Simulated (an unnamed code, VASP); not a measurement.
## SnTe: VASP beside the unnamed code

File POSCAR:

```
SnTe
1.0
    0.0000000000      3.1893303343      3.1893303343
    3.1893303343      0.0000000000      3.1893303343
    3.1893303343      3.1893303343      0.0000000000
Sn Te
1 1
Direct
    0.0000000000      0.0000000000      0.0000000000
    0.5000000000      0.5000000000      0.5000000000
```

The input INCAR.step1:

```
  PREC = Accurate
  ENCUT = 520
  EDIFF = 1E-5
  ISMEAR = -1
  SIGMA = 0.02
  LREAL = F
  LASPH = T
  NELM = 100
  ALGO = Normal
  ISIF = 2
  LWAVE = T
  NBANDS = 17
  GGA = PE
```

Contents of INCAR.step2:

```
  PREC = Accurate
  ENCUT = 520
  EDIFF = 1E-6
  ISMEAR = -1
  SIGMA = 0.02
  LREAL = F
  LASPH = T
  NELM = 100
  ALGO = Normal
  ISIF = 2
  LWAVE = F
  LCHARG = T
  GGA = PE
  LHFCALC = T
  HFSCREEN = 0.2079
  PRECFOCK = Normal
  LELF = T
  LVHAR = T
  NBANDS = 17
  ISTART = 1
```

File KPOINTS:

```
Automatic mesh
0
Gamma
  6 6 6
```

Input for the unnamed code:

```yaml
crystal:
  lattice:
    - [0.0, 3.1893303343, 3.1893303343]
    - [3.1893303343, 0.0, 3.1893303343]
    - [3.1893303343, 3.1893303343, 0.0]
  atoms:
    - { symbol: Sn, position: [0.0, 0.0, 0.0] }
    - { symbol: Te, position: [0.5, 0.5, 0.5] }
kpoints:
  mp_grid: { grid: [6, 6, 6] }
  band_path:
    path:
      - [0.0, 0.0, 0.0]
      - [0.5, 0.0, 0.5]
      - [0.625, 0.25, 0.625]
      - [0.375, 0.375, 0.75]
      - [0.5, 0.5, 0.5]
      - [0.5, 0.25, 0.75]
      - [0.0, 0.0, 0.5]
    npoints: 1
hamiltonian:
  xc: hse06
scf:
  occupations: { method: fermi_dirac, width: 0.02 }
  n_extra_bands: 4
output:
  forces: true
  stress: true
  eigenvalues: true
  write_density: true
  write_potential: true
  elf: true
  volumetric_format: npy
```

Alike in both runs: task single point; functional HSE06; k mesh 6 × 6 × 6; occupations fermi-dirac, width 0.02 eV; no spin polarisation.

|  | VASP | unnamed code |
| --- | --- | --- |
| version | VASP 6.6.1 | unnamed code |
| potentials or method | VASP PAW PBE potentials, release 64 (Sn_d, Te) | plane waves, PAW |
| plane-wave cutoff (eV) | 520 | 420 |
| valence electrons in the cell | 20 | 30 |

|  | VASP | unnamed code | unnamed code less VASP |
| --- | --- | --- | --- |
| pressure (GPa) | -0.5 | -0.3 | +0.20 |

With one functional, cell and mesh, what is left measures potentials, basis and numerics. VASP's potentials hold 20 valence electrons a cell and the unnamed code's 30, so a difference there can come from the potentials and not from the codes. The unnamed code's warnings: stress exchange threshold loose, stress scf threshold loose.

Neither program's run includes spin-orbit coupling.

How long it took:

- unnamed code: 128 s of wall time on 2 threads (processor not recorded), started by `dft run input.yaml --threads 2 --pin off --max-ram 2211MiB --backend cpu --events-out ev --progress --plain --runs-dir out`.

Each time is that of a single run on a host shared with other jobs, which can slow it. A time includes anything else that the run computed. The unnamed code was a development build.
